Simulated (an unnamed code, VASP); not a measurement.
Two plane-wave programs on Si

```
CELL_PARAMETERS angstrom
3.83132 0.00000 0.00000
-1.91566 3.31802 0.00000
0.00000 0.00000 6.33262
ATOMIC_POSITIONS crystal
Si 0.33333 0.66667 0.06301
Si 0.66667 0.33333 0.56301
Si 0.33333 0.66667 0.43699
Si 0.66667 0.33333 0.93699
```

Alike in both runs: task single point; functional LDA; k mesh 8 × 8 × 4; occupations fermi-dirac, width 0.1 eV; no spin polarisation.

|  | VASP | unnamed code |
| --- | --- | --- |
| version | VASP 6.6.1 | unnamed code |
| potentials or method | VASP PAW LDA potentials, release 64 (Si), cutoff 500 eV | plane waves, PAW |
| valence electrons in the cell | 16 | 16 |

|  | VASP | unnamed code | unnamed code less VASP |
| --- | --- | --- | --- |
| pressure (GPa) | -2.0 | -2.1 | -0.04 |
| rms of the force components (eV/Å) | 0.006 | 0.007 | +0.0002 |

LDA's correlation is that of Perdew and Zunger in VASP and of Perdew and Wang (1992) in the unnamed code. Atom by atom the forces differ by 0.000 eV/Å (rms over components).
